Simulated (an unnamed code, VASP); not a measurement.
# Rh: VASP beside the unnamed code

Contents of INCAR:

```
PREC     = Accurate       # precision mode
ENCUT    = 500            # plane-wave cutoff, eV
EDIFF    = 1E-6           # SCF threshold, eV
ISMEAR   = 0              # smearing method
SIGMA    = 0.1            # smearing width, eV
LREAL    = False          # projectors in reciprocal space
LASPH    = True           # aspherical terms in the spheres
NELM     = 120            # most SCF steps
ALGO     = Normal         # electronic algorithm
ISIF     = 2              # what is computed and relaxed
LWAVE    = False          # write WAVECAR
LCHARG   = False          # write CHGCAR
NBANDS   = 14             # bands
GGA_COMPAT= False
```

File KPOINTS:

```
Automatic mesh
0
Gamma
  8 8 8
```

The input POSCAR:

```
Rh
1.0
   -1.5110298079      1.5110298079      1.5110298079
    1.5110298079     -1.5110298079      1.5110298079
    1.5110298079      1.5110298079     -1.5110298079
Rh
1
Direct
    0.0000000000      0.0000000000      0.0000000000
```

Input for the unnamed code:

```yaml
crystal:
  lattice:
    - [-1.5110298079, 1.5110298079, 1.5110298079]
    - [1.5110298079, -1.5110298079, 1.5110298079]
    - [1.5110298079, 1.5110298079, -1.5110298079]
  atoms:
    - { symbol: Rh, position: [0.0, 0.0, 0.0] }
basis:
  ecutwfc: 420
kpoints:
  mp_grid: { grid: [8, 8, 8] }
hamiltonian:
  xc: lda
  pseudopotentials: { kind: paw, paw: { folder: soft_1 } }
scf:
  occupations: { method: gaussian, width: 0.1 }
output:
  forces: true
  stress: true
  eigenvalues: true
```

Alike in both runs: task single point; functional LDA; k mesh 8 × 8 × 8; occupations gaussian, width 0.1 eV; no spin polarisation.

|  | VASP | unnamed code |
| --- | --- | --- |
| version | VASP 6.6.1 | unnamed code |
| potentials or method | VASP PAW LDA potentials, release 64 (Rh_pv), cutoff 500 eV | scalar-relativistic, plane waves, PAW |
| valence electrons in the cell | 15 | 17 |

|  | VASP | unnamed code | unnamed code less VASP |
| --- | --- | --- | --- |
| gap on the k mesh at the Fermi level (eV) | none | none | - |
| pressure (GPa) | -3.4 | -4.2 | -0.77 |

LDA's correlation is that of Perdew and Zunger in VASP and of Perdew and Wang (1992) in the unnamed code. A gap of «none» marks a metal or a gap that the smearing closes. VASP's potentials hold 15 valence electrons a cell and the unnamed code's 17, so a difference there can come from the potentials and not from the codes.

The k mesh is coarse, so the values compare programs but aren't converged.

Run times:

- unnamed code: 0.52 s of wall time on 2 threads of an Intel Xeon Platinum 8259CL (Skylake/Cascade Lake), started by `dft run input.yaml --threads 2 --pin off --max-ram 5120MiB --backend cpu --events-out ev --progress --plain --runs-dir out`.

Each run was timed once on a shared host, so it is rough. A run may also have computed things that aren't shown. The unnamed code was a development build. These times show the scale of the cost.
